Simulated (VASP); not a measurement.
# Y (C2/c) in VASP: single point with r2SCAN

Aim: the single point of Y with r2SCAN.

All numbers are computed with VASP 6.6.1; they aren't measurements. Logs are shortened: lines on timing, memory, paths and dates and some standing lists are left out, and cuts for length are marked.

**1. The cell of the first run**

It takes space group C2/c (No. 15, monoclinic). Conventional cell: a = 3.823 Å, b = 6.626 Å, c = 5.938 Å, α = 90.00°, β = 90.10°, γ = 90.00°. Within 4.9 Å of Y (site symmetry 2) lie 12 Y at 3.70 to 3.82 Å.

**2. Single point, r2SCAN (37.60 Å³/atom)**

Input file POSCAR:

```
Y
1.0
   -2.1101194125      2.5749700595      1.8829244088
    2.5749700595     -2.1101194125      1.8829244088
    4.1351088290      4.1351088290     -1.0315495974
Y
2
Direct
    0.0415338516      0.9584661484      0.0000000000
    0.7084661484      0.2915338516      0.5000000000
```

Input file INCAR.step1:

```
SYSTEM = Y
PREC = Accurate
ENCUT = 520
ISMEAR = -1
SIGMA = 0.1
LREAL = .FALSE.
LASPH = .TRUE.
NELM = 100
NBANDS = 18
GGA = PE
ALGO = Normal
EDIFF = 1E-4
LWAVE = .TRUE.
LCHARG = .FALSE.
```

Input file INCAR.step2:

```
SYSTEM = Y
PREC = Accurate
ENCUT = 520
EDIFF = 1E-6
ISMEAR = -1
SIGMA = 0.1
LREAL = .FALSE.
LASPH = .TRUE.
NELM = 100
ALGO = Normal
ISIF = 2
LWAVE = .FALSE.
LCHARG = .TRUE.
METAGGA = R2SCAN
LMIXTAU = .TRUE.
LELF = .TRUE.
LVHAR = .TRUE.
NBANDS = 18
ISTART = 1
```

Input file KPOINTS:

```
Automatic mesh
0
G
  11 11 6
  0 0 0
```

Potentials or basis: VASP PAW PBE potentials, release 64 (Y_sv).

Run with:

```
$ cat potpaw_PBE.64/Y_sv/POTCAR > POTCAR
$ cp INCAR.step1 INCAR
$ mpirun -np 1 vasp_std > vasp.out
$ cp INCAR.step2 INCAR
$ mpirun -np 1 vasp_std > vasp.out
```

OUTCAR:

```text
SYSTEM = Y
   PREC = Accurate
   ENCUT = 520
   EDIFF = 1E-6
   ISMEAR = -1
   LREAL = .FALSE.
   LASPH = .TRUE.
   NELM = 100
   ISIF = 2
   METAGGA = R2SCAN
   ISTART = 1

 ion  position               nearest neighbor table
   1  0.042  0.958  0.000-   2 3.70   2 3.70   2 3.70   2 3.70   2 3.70   2 3.70
   2  0.708  0.292  0.500-   1 3.70   1 3.70   1 3.70   1 3.70   1 3.70   1 3.70

  LATTYP: Found a base centered monoclinic cell.
 ALAT       =     3.8227986561
 B/A-ratio  =     1.7332111022
 C/A-ratio  =     1.5533673342
 COS(beta)  =    -0.0017728092

  Lattice vectors:

 A1 = (  -2.1101194125,   2.5749700595,   1.8829244088)
 A2 = (   2.5749700595,  -2.1101194125,   1.8829244088)
 A3 = (   4.1351088290,   4.1351088290,  -1.0315495974)

Analysis of symmetry for initial positions (statically):
=====================================================================
 Subroutine PRICEL returns:
 Original cell was already a primitive cell.

 Routine SETGRP: Setting up the symmetry group for a
 base centered monoclinic supercell.

 Subroutine GETGRP returns: Found  4 space group operations
 (whereof  2 operations were pure point group operations)
 out of a pool of  4 trial point group operations.

The static configuration has the point symmetry C_2 .
 The point group associated with its full space group is C_2h.

Analysis of symmetry for dynamics (positions and initial velocities):
=====================================================================
 Subroutine PRICEL returns:
 Original cell was already a primitive cell.

 Routine SETGRP: Setting up the symmetry group for a
 base centered monoclinic supercell.

 Subroutine GETGRP returns: Found  4 space group operations
 (whereof  2 operations were pure point group operations)
 out of a pool of  4 trial point group operations.

The dynamic configuration has the point symmetry C_2 .
 The point group associated with its full space group is C_2h.

 Subroutine INISYM returns: Found  4 space group operations
 (whereof  2 operations are pure point group operations),
 and found     1 'primitive' translations

----------------------------------------------------------------------------------------

                                     Primitive cell

  volume of cell :      75.2037

  direct lattice vectors                    reciprocal lattice vectors
    -2.110119413  2.574970060  1.882924409    -0.074589472  0.138853623  0.257611714
     2.574970060 -2.110119413  1.882924409     0.138853623 -0.074589472  0.257611714
     4.135108829  4.135108829 -1.031549597     0.117303656  0.117303656 -0.028959570

  length of vectors
     3.824719476  3.824719476  5.938210558     0.302006148  0.302006148  0.168401164

  position of ions in fractional coordinates (direct lattice)
     0.041533852  0.958466148  1.000000000
     0.708466148  0.291533852  0.500000000

  ion indices of the primitive-cell ions
   primitive index   ion index
                 1           1
                 2           2

----------------------------------------------------------------------------------------

 KPOINTS: Automatic mesh

Automatic generation of k-mesh.
 Grid dimensions read from file:
 generate k-points for:   11   11    6

 Generating k-lattice:

  Cartesian coordinates                     Fractional coordinates (reciprocal lattice)
    -0.006780861  0.012623057  0.023419247     0.090909091  0.000000000 -0.000000000
     0.012623057 -0.006780861  0.023419247     0.000000000  0.090909091 -0.000000000
     0.019550609  0.019550609 -0.004826595     0.000000000  0.000000000  0.166666667

  Length of vectors
     0.027455104  0.027455104  0.028066861

  Shift w.r.t. Gamma in fractional coordinates (k-lattice)
     0.000000000  0.000000000  0.000000000

 Subroutine IBZKPT returns following result:
 ===========================================

 Found    204 irreducible k-points:

 Following reciprocal coordinates:
            Coordinates               Weight
  0.000000  0.000000  0.000000      1.000000
  0.090909  0.000000  0.000000      4.000000
  0.181818  0.000000 -0.000000      4.000000
  0.272727  0.000000 -0.000000      4.000000
  0.363636  0.000000 -0.000000      4.000000
  0.454545 -0.000000 -0.000000      4.000000
[... 16 lines left out ...]
 -0.272727  0.181818  0.000000      4.000000
 -0.181818  0.181818  0.000000      2.000000
 [... further k-points ...]
   k-points           NKPTS =    204   k-points in BZ     NKDIM =    204   number of bands    NBANDS=     18
   number of dos      NEDOS =    301   number of ions     NIONS =      2
   total plane-waves  NPLWV =  37632
   dimension x,y,z NGX =    28 NGY =   28 NGZ =   48
   dimension x,y,z NGXF=    56 NGYF=   56 NGZF=   96
   ions per type =               2
   NGX,Y,Z   is equivalent  to a cutoff of  12.17, 12.17, 13.44 a.u.
   NGXF,Y,Z  is equivalent  to a cutoff of  24.34, 24.34, 26.88 a.u.
 SYSTEM =  Y
   PREC   = accura    normal or accurate (medium, high low for compatibility)
   ISTART =      1    job   : 0-new  1-cont  2-samecut
   ICHARG =      0    charge: 1-file 2-atom 10-const
   ISPIN  =      1    spin polarized calculation?
   LNONCOLLINEAR =      F non collinear calculations
   LSORBIT =      F    spin-orbit coupling
   LASPH  =      T    aspherical Exc in radial PAW
   ENCUT  =  520.0 eV  38.22 Ry    6.18 a.u.   7.11  7.11 11.04*2*pi/ulx,y,z
   NELM   =    100;   NELMIN=  2; NELMDL=  0     # of ELM steps
   EDIFF  = 0.1E-05   stopping-criterion for ELM
   LREAL  =      F    real-space projection
   EDIFFG = 0.1E-04   stopping-criterion for IOM
   NSW    =      0    number of steps for IOM
   IBRION =     -1    ionic relax: 0-MD 1-quasi-New 2-CG
   NFREE  =      0    steps in history (QN), initial steepest desc. (CG)
   ISIF   =      2    stress and relaxation
   ISYM   =      2    0-nonsym 1-usesym 2-fastsym
   POTIM  = 0.5000    time-step for ionic-motion
   TEBEG  =    0.0;   TEEND  =   0.0 temperature during run
   PSTRESS=    0.0 pullay stress
   NELECT =      22.0000    total number of electrons
   NUPDOWN=      -1.0000    fix difference up-down
   EMIN   =  10.00;   EMAX   =-10.00  energy-range for DOS
   EFERMI =   0.00;   METHOD = LEGACY
   ISMEAR =    -1;   SIGMA  =   0.10  broadening in eV -4-tet -1-fermi 0-gaus
   EFERMI_NEDOS =   21; number of points for ismear=-14 and -15
   IALGO  =     38    algorithm
   IMIX   =      4    mixing-type and parameters
     AMIX     =   0.40;   BMIX     =  1.00
     AMIX_MAG =   1.60;   BMIX_MAG =  1.00
  volume/ion in A,a.u.               =      37.60       253.75
  Fermi-wavevector in a.u.,A,eV,Ry     =   1.086766  2.053690 16.069297  1.181060
  Thomas-Fermi vector in A             =   2.222910
   LORBIT       =      0    0 simple, 1 ext, 2 COOP (PROOUT), +10 PAW based schemes
   METAGGA = R2SCAN    functional components
   LHFCALC =     F    Hartree Fock is set to
   AEXX    =    0.0000 exact exchange contribution
   IVDW    =     0    specifies the selected vdW correction
   LEPSILON=     F    determine dielectric tensor
   LRPA    =     F    only Hartree local field effects (RPA)
 non-spin polarized calculation
  energy-cutoff  :      520.00
  volume of cell :       75.20
 maximum number of plane-waves:      2047
   NGX = 15   NGY = 15   NGZ = 23

 number of electron      22.0000000 magnetization

 Free energy of the ion-electron system (eV)
  ---------------------------------------------------
  ext. energy  EPLUGINS =         0.00000000
  ---------------------------------------------------
  free energy    TOTEN  =       -40.50089800 eV

  energy without entropy =      -40.37228542  energy(sigma->0) =      -40.43659171

 E-fermi :   2.3936     XC(G=0):  -9.5229

 val. band max:        2.3907955322   @ k =  -0.1818  -0.1818   0.3333
 cond. band min:       2.4035017679   @ k =   0.2727   0.2727   0.3333
 fundamental gap:      0.0127062357
 Fermi energy:         2.3936368281

 k-point     1 :       0.0000    0.0000    0.0000
  band No.  band energies     occupation
      1     -42.1511      2.00000
      2     -42.1054      2.00000
      3     -21.6478      2.00000
      4     -21.3256      2.00000
      5     -21.3252      2.00000
      6     -21.2623      2.00000
[... 10 lines left out ...]
     17       5.1667      0.00000
     18       5.1734      0.00000

 k-point     2 :       0.0909    0.0000    0.0000
  band No.  band energies     occupation
      1     -42.1487      2.00000
      2     -42.1046      2.00000
      3     -21.6380      2.00000
      4     -21.3438      2.00000
      5     -21.3320      2.00000
      6     -21.2819      2.00000
[... 10 lines left out ...]
     17       4.9659      0.00000
     18       5.0213      0.00000

 k-point     3 :       0.1818    0.0000   -0.0000
  band No.  band energies     occupation
      1     -42.1421      2.00000
      2     -42.1028      2.00000
      3     -21.6101      2.00000
      4     -21.3939      2.00000
      5     -21.3490      2.00000
      6     -21.3333      2.00000
[... 10 lines left out ...]
     17       5.2535      0.00000
     18       5.3379      0.00000

 k-point     4 :       0.2727    0.0000   -0.0000
  band No.  band energies     occupation
      1     -42.1330      2.00000
      2     -42.1009      2.00000
      3     -21.5689      2.00000
      4     -21.4602      2.00000
      5     -21.3981      2.00000
      6     -21.3702      2.00000
[... 10 lines left out ...]
     17       5.7530      0.00000
     18       5.9293      0.00000

 k-point     5 :       0.3636    0.0000   -0.0000
  band No.  band energies     occupation
      1     -42.1236      2.00000
      2     -42.1002      2.00000
      3     -21.5226      2.00000
      4     -21.5215      2.00000
      5     -21.4555      2.00000
      6     -21.3891      2.00000
[... 10 lines left out ...]
     17       6.4086      0.00000
     18       6.6105      0.00000

 k-point     6 :       0.4545   -0.0000   -0.0000
  band No.  band energies     occupation
      1     -42.1170      2.00000
      2     -42.1007      2.00000
      3     -21.5583      2.00000
      4     -21.4888      2.00000
      5     -21.4856      2.00000
      6     -21.4000      2.00000
[... 10 lines left out ...]
     17       7.2569      0.00000
     18       7.2756      0.00000

 k-point     7 :       0.0909    0.0909   -0.0000
  band No.  band energies     occupation
      1     -42.1442      2.00000
      2     -42.1034      2.00000
      3     -21.6191      2.00000
      4     -21.3740      2.00000
      5     -21.3523      2.00000
      6     -21.3103      2.00000
[... 10 lines left out ...]
     17       5.0528      0.00000
     18       5.2791      0.00000

 k-point     8 :       0.1818    0.0909   -0.0000
  band No.  band energies     occupation
      1     -42.1363      2.00000
      2     -42.1015      2.00000
      3     -21.5844      2.00000
      4     -21.4272      2.00000
      5     -21.3944      2.00000
      6     -21.3462      2.00000
[... 10 lines left out ...]
     17       5.4052      0.00000
     18       5.8293      0.00000
[... 229 lines left out ...]
     17       7.0116      0.00000
     18       7.3518      0.00000

 k-point    20 :       0.4545    0.1818    0.0000
  band No.  band energies     occupation
      1     -42.1133      2.00000
      2     -42.1016      2.00000
      3     -21.5391      2.00000
      4     -21.4756      2.00000
      5     -21.4636      2.00000
      6     -21.4300      2.00000
[... 10 lines left out ...]
     17       7.0120      0.00000
     18       7.3511      0.00000

 k-point    21 :      -0.4545    0.1818    0.0000
  band No.  band energies     occupation
      1     -42.1197      2.00000
      2     -42.1003      2.00000
      3     -21.5089      2.00000
      4     -21.5015      2.00000
      5     -21.4738      2.00000
      6     -21.3998      2.00000
[... 10 lines left out ...]
     17       6.5847      0.00000
     18       7.2248      0.00000

 k-point    22 :      -0.3636    0.1818   -0.0000
  band No.  band energies     occupation
      1     -42.1282      2.00000
      2     -42.1004      2.00000
      3     -21.5461      2.00000
      4     -21.4571      2.00000
      5     -21.4556      2.00000
      6     -21.3665      2.00000
[... 10 lines left out ...]
     17       5.9177      0.00000
     18       6.5102      0.00000

 k-point    23 :      -0.2727    0.1818    0.0000
  band No.  band energies     occupation
      1     -42.1364      2.00000
      2     -42.1015      2.00000
      3     -21.5844      2.00000
      4     -21.4271      2.00000
      5     -21.3941      2.00000
      6     -21.3460      2.00000
[... 10 lines left out ...]
     17       5.4031      0.00000
     18       5.8325      0.00000

 k-point    24 :      -0.1818    0.1818    0.0000
  band No.  band energies     occupation
      1     -42.1422      2.00000
      2     -42.1028      2.00000
      3     -21.6101      2.00000
      4     -21.3940      2.00000
      5     -21.3486      2.00000
      6     -21.3332      2.00000
[... 10 lines left out ...]
     17       5.2532      0.00000
     18       5.3403      0.00000

 [... further k-points ...]

------------------------ aborting loop because EDIFF is reached ----------------------------------------

  FORCE on cell =-STRESS in cart. coord.  units (eV):
  Direction    XX          YY          ZZ          XY          YZ          ZX
  --------------------------------------------------------------------------------------
  -------------------------------------------------------------------------------------
  Total       -1.8959909     -1.8959909     -1.9806651      0.0935571     -0.0100427     -0.0100426
  in kB      -40.3931383    -40.3931383    -42.1970815      1.9931865     -0.2139544     -0.2139533
  external PRESSURE =     -40.9944527 kB  Pullay stress =       0.0000000 kB

 VOLUME and BASIS-vectors are now :
 -----------------------------------------------------------------------------
  energy-cutoff  :      520.00
  volume of cell :       75.20
      direct lattice vectors                 reciprocal lattice vectors
    -2.110119413  2.574970060  1.882924409    -0.074589472  0.138853623  0.257611714
     2.574970060 -2.110119413  1.882924409     0.138853623 -0.074589472  0.257611714
     4.135108829  4.135108829 -1.031549597     0.117303656  0.117303656 -0.028959570

 POSITION                                       TOTAL-FORCE (eV/Angst)
 -----------------------------------------------------------------------------------
      2.38038     -1.91553      1.88292        -0.000600      0.000600     -0.000000
      1.32330      3.27666      1.36715         0.000600     -0.000600      0.000000
 -----------------------------------------------------------------------------------
    total drift:                               -0.000000      0.000000     -0.000000

  FREE ENERGIE OF THE ION-ELECTRON SYSTEM (eV)
  ---------------------------------------------------
  free  energy   TOTEN  =       -40.5008980038 eV

  energy  without entropy=      -40.3722854196  energy(sigma->0) =      -40.43659171
```

Wall time 16 min (1 thread of Intel Xeon 8481C, shared host); peak memory 0.4 GiB.

What came out:

| Item | Value |
| --- | --- |
| Free energy | -40.5009 eV |
| Pressure | -4.1 GPa |
| Band gap on the k mesh | zero (bands 11 and 12 overlap by 1.51 eV) |

Stress tensor (GPa, compression positive):
```
-4.04  0.20 -0.02
 0.20 -4.04 -0.02
-0.02 -0.02 -4.22
```

Caveat: the cell stands under tension; the PAW data sets were made with another functional, which shifts forces and pressure a little.
